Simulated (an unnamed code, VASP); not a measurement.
**TaTl6 in VASP and in the unnamed code**

The input INCAR:

```
PREC = Accurate
ENCUT = 600
EDIFF = 1E-6
ISMEAR = 0
SIGMA = 0.1
LREAL = F
LASPH = T
NELM = 80
ALGO = Fast
ISIF = 3
LWAVE = F
LCHARG = F
GGA = PE
IBRION = 2
NSW = 90
EDIFFG = -0.04
```

KPOINTS

```
regular mesh
0
Gamma
  4 4 4
```

File POSCAR:

```
TaTl6
1.0
   -4.1245115400      4.1245115400      4.1245115400
    4.1245115400     -4.1245115400      4.1245115400
    4.1245115400      4.1245115400     -4.1245115400
Ta Tl
1 6
Direct
    0.0000000000      0.0000000000      0.0000000000
    0.7106712500      0.7106712500      0.0000000000
    0.2893287500      0.2893287500      0.0000000000
    0.0000000000      0.2893287500      0.2893287500
    0.0000000000      0.7106712500      0.7106712500
    0.7106712500      0.0000000000      0.7106712500
    0.2893287500      0.0000000000      0.2893287500
```

Input for the unnamed code:

```yaml
crystal:
  lattice:
    - [-4.12451154, 4.12451154, 4.12451154]
    - [4.12451154, -4.12451154, 4.12451154]
    - [4.12451154, 4.12451154, -4.12451154]
  atoms:
    - { symbol: Ta, position: [0.0, 0.0, 0.0] }
    - { symbol: Tl, position: [0.71067125, 0.71067125, 0.0] }
    - { symbol: Tl, position: [0.28932875, 0.28932875, 0.0] }
    - { symbol: Tl, position: [0.0, 0.28932875, 0.28932875] }
    - { symbol: Tl, position: [0.0, 0.71067125, 0.71067125] }
    - { symbol: Tl, position: [0.71067125, 0.0, 0.71067125] }
    - { symbol: Tl, position: [0.28932875, 0.0, 0.28932875] }
basis:
  ecutwfc: 420
kpoints:
  mp_grid: { grid: [4, 4, 4] }
hamiltonian:
  xc: pbe
scf:
  occupations: { method: gaussian, width: 0.1 }
  lower_state_search: "off"
output:
  forces: true
  stress: true
  eigenvalues: true
relax:
  adjacent_minimum: "off"
  f_tol: 0.04
  max_steps: 70
  cell: { stress_tol: 0.4 }
```

Change from the starting cell: species swapped into the MoF6 type (Im-3m, No. 229).

Alike in both runs: task relaxation of cell and atoms; functional PBE; k mesh 4 × 4 × 4; occupations gaussian, width 0.1 eV; no spin polarisation.

|  | VASP | unnamed code |
| --- | --- | --- |
| version | VASP 6.6.1 | unnamed code |
| potentials or method | VASP PAW PBE potentials, release 64 (Ta_pv, Tl_d) | scalar-relativistic, plane waves, PAW |
| plane-wave cutoff (eV) | 600 | 420 |
| valence electrons in the cell | 89 | 91 |

|  | VASP | unnamed code | unnamed code less VASP |
| --- | --- | --- | --- |
| gap on the k mesh at the Fermi level, each at its own relaxed structure (eV) | none | none | - |
| relaxed volume (Å³/atom) | 42.17 | 42.27 | +0.100 |
| relaxed length of the cell vector where the two differ most in proportion (Å) | 7.265 | 7.271 | +0.0058 |

A gap of «none» marks a metal or a gap that the smearing closes. VASP's potentials hold 89 valence electrons a cell and the unnamed code's 91, so a difference there can come from the potentials and not from the codes.

Neither program's run includes spin-orbit coupling.

Time and hardware:

|  | VASP | unnamed code |
| --- | --- | --- |
| wall time | not given | 80 s |
| run on | 1 core | 1 thread |
| processor | AMD EPYC 9R14 (Zen 4) | Arm Neoverse N1 |
| launch command | `mpirun -np 1 vasp_std > vasp.out` | `dft run input.yaml --threads 1 --pin off --max-ram 2560MiB --backend cpu --events-out ev --progress --plain --runs-dir out` |

Each time is that of a single run on a host shared with other jobs, which can slow it. The unnamed code's time covers its whole relaxation, of 6 steps. The unnamed code was a development build.
